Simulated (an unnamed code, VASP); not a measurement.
# CdSe: VASP beside the unnamed code

File POSCAR:

```
CdSe
1.0
    4.3398318052      0.0000000000      0.0000000000
   -2.1699159026      3.7584045914      0.0000000000
    0.0000000000      0.0000000000      7.0784044757
Cd Se
2 2
Direct
    0.3333333333      0.6666666667     -0.0092515843
    0.6666666667      0.3333333333      0.4907484157
    0.3333333333      0.6666666667      0.3852515843
    0.6666666667      0.3333333333      0.8852515843
```

INCAR.step1

```
SYSTEM = CdSe
PREC     = Accurate       ! precision mode
ENCUT    = 520            ! plane-wave cutoff, eV
ISMEAR   = 0              ! smearing method
SIGMA    = 0.01           ! smearing width, eV
LREAL    = .FALSE.        ! projectors in reciprocal space
LASPH    = .TRUE.         ! aspherical terms in the spheres
NELM     = 60             ! most SCF steps
NBANDS   = 26             ! bands
GGA      = PE             ! functional
ALGO     = Normal         ! electronic algorithm
EDIFF    = 1E-4           ! SCF threshold, eV
LWAVE    = .TRUE.         ! write WAVECAR
LCHARG   = .FALSE.        ! write CHGCAR
```

File INCAR.step2:

```
SYSTEM = CdSe
PREC     = Accurate       ! precision mode
ENCUT    = 520            ! plane-wave cutoff, eV
EDIFF    = 1E-7           ! SCF threshold, eV
ISMEAR   = 0              ! smearing method
SIGMA    = 0.01           ! smearing width, eV
LREAL    = .FALSE.        ! projectors in reciprocal space
LASPH    = .TRUE.         ! aspherical terms in the spheres
NELM     = 60             ! most SCF steps
ALGO     = Normal         ! electronic algorithm
ISIF     = 2              ! what is computed and relaxed
LWAVE    = .FALSE.        ! write WAVECAR
LCHARG   = .FALSE.        ! write CHGCAR
METAGGA  = R2SCAN         ! meta-GGA
LMIXTAU  = .TRUE.       
NBANDS   = 26             ! bands
ISTART   = 1
```

File KPOINTS:

```
Automatic mesh
0
G
  9 9 6
  0 0 0
```

Input for the unnamed code:

```yaml
crystal:
  lattice:
    - [4.3398318052, 0.0, 0.0]
    - [-2.1699159026, 3.7584045914, 0.0]
    - [0.0, 0.0, 7.0784044757]
  atoms:
    - { symbol: Cd, position: [0.3333333333, 0.6666666667, -0.0092515843] }
    - { symbol: Cd, position: [0.6666666667, 0.3333333333, 0.4907484157] }
    - { symbol: Se, position: [0.3333333333, 0.6666666667, 0.3852515843] }
    - { symbol: Se, position: [0.6666666667, 0.3333333333, 0.8852515843] }
basis:
  ecutwfc: 600.0
  xc_grid: 2
kpoints:
  mp_grid: { grid: [9, 9, 6] }
hamiltonian:
  xc: r2scan
  pseudopotentials: { kind: paw, paw: { folder: soft_1 } }
scf:
  occupations: { method: fixed }
output:
  forces: true
  stress: true
  eigenvalues: true
  polarization: {}
```

Change from the starting cell: polar distortion scaled by 0.85.

Alike in both runs: task single point; functional r2SCAN; k mesh 9 × 9 × 6; no spin polarisation.

```csv
,VASP,unnamed code
version,VASP 6.6.1,unnamed code
potentials or method,"VASP PAW PBE potentials, release 64 (Cd, Se)","scalar-relativistic, plane waves, PAW"
plane-wave cutoff (eV),520,600
occupations,"gaussian, width 0.01 eV",fixed
valence electrons in the cell,36,72
```

VASP gave:

```
gap on the k mesh at the Fermi level (eV)                     : 1.14
least direct gap on the mesh (eV)                             : 1.14
pressure (GPa)                                                : 0.6
traceless stress, the component that is largest in VASP (GPa) : -2.09
rms of the force components (eV/Å)                            : 0.257
```

Task: Which values does the unnamed code return?

Result: gap on the k mesh at the Fermi level (eV): 1.14; least direct gap on the mesh (eV): 1.14; pressure (GPa): 0.3; traceless stress, the component that is largest in VASP (GPa): -2.01; rms of the force components (eV/Å): 0.250.

VASP's potentials were made for PBE, not for r2SCAN. Atom by atom the forces differ by 0.007 eV/Å (rms over components). VASP's potentials hold 36 valence electrons a cell and the unnamed code's 72, so a difference there can come from the potentials and not from the codes.

How long it took:

|  | VASP | unnamed code |
| --- | --- | --- |
| wall time | not given | 17 s |
| run on | 1 core | 4 threads |
| processor | AMD EPYC 9R45 (Zen 5) | Intel Xeon 6975P-C (Granite Rapids) |
| launch command | `mpirun -np 1 vasp_std > vasp.out` | `dft run input.yaml --threads 4 --pin off --max-ram 10240MiB --backend cpu --events-out ev --progress --plain --runs-dir out` |

Each time is that of a single run on a host shared with other jobs, which can slow it. A run may also have computed things that aren't shown. The unnamed code was a development build. These times show the scale of the cost.
